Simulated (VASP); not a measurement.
LiBr, 2 atoms in the cell. Symmetry: Fm-3m, No. 225, cubic system. The conventional cell has a = 5.329 Å, b = 5.329 Å, c = 5.329 Å, α = 90.00°, β = 90.00°, γ = 90.00°. Within 3.5 Å of Li (site symmetry m-3m) lie 6 Br at 2.66 Å. Br (site symmetry m-3m) has 6 Li at 2.66 Å within 3.5 Å. 

| Item | Value |
| --- | --- |
| Program | VASP 6.6.1 |
| Task | single point |
| Functional | PBE |
| Potentials or basis | VASP PAW PBE potentials, release 64 (Li_sv, Br) |
| Cutoff | 750 eV |
| k mesh | 2 × 2 × 2 |
| Occupations | gaussian, width 0.01 eV |
| Spin | no spin polarisation |
| Dipole correction | no |
| Further INCAR settings | ALGO = Normal; EDIFF = 1e-06; NBANDS = 12 |

Potentials or basis: VASP PAW PBE potentials, release 64 (Li_sv, Br).

Run with:

```sh
$ cat potpaw_PBE.64/Li_sv/POTCAR potpaw_PBE.64/Br/POTCAR > POTCAR
$ mpirun -np 1 vasp_std > vasp.out
```

Hardware: 1 thread of Intel Xeon 8259CL, with other jobs on the host.

Q: Estimate the wall time of this run.

A: Run time: 11 s on 1 thread of Intel Xeon 8259CL (shared host), peak memory 0.19 GiB. Counts: scf iterations 11, k points 3.
